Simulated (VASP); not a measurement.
A run of VASP 6.6.1:

The input INCAR:

```
PREC = Accurate
ENCUT = 500
EDIFF = 1E-6
ISMEAR = -1
SIGMA = 0.02
LREAL = F
LASPH = T
NELM = 120
ALGO = Normal
ISIF = 2
LWAVE = F
LCHARG = T
GGA = PE
LELF = T
LVHAR = T
NBANDS = 46
GGA_COMPAT = F
```

File KPOINTS:

```
regular mesh
0
Gamma
  6 6 6
```

POSCAR

```
ZnGeP2
1.0
   -2.7778073965      2.7778073965      5.4728975608
    2.7778073965     -2.7778073965      5.4728975608
    2.7778073965      2.7778073965     -5.4728975608
Zn Ge P
2 2 4
Direct
    0.7500000000      0.2500000000      0.5000000000
    0.0000000000      0.0000000000      0.0000000000
    0.2500000000      0.7500000000      0.5000000000
    0.5000000000      0.5000000000      0.0000000000
    0.1308525761      0.6250000000      0.0058525761
    0.8750000000      0.8691474239      0.4941474239
    0.3750000000      0.3808525761      0.5058525761
    0.6191474239      0.1250000000      0.9941474239
```

Potentials or basis: VASP PAW PBE potentials, release 64 (Zn, Ge_d, P).

Run with:

```bash
$ cat potpaw_PBE.64/Zn/POTCAR potpaw_PBE.64/Ge_d/POTCAR potpaw_PBE.64/P/POTCAR > POTCAR
$ mpirun -np 1 vasp_std > vasp.out
```

Hardware: 1 thread of Intel(R) Xeon(R) Platinum 8259CL CPU @ 2.50GHz (Skylake/Cascade Lake) (shared host).

Problem. Estimate the wall time of this run.

Solution. Wall time 5.4 min on 1 thread of Intel(R) Xeon(R) Platinum 8259CL CPU @ 2.50GHz (Skylake/Cascade Lake), with other jobs on the host, peak memory 0.45 GiB. Counts: scf iterations 15, k points 30.
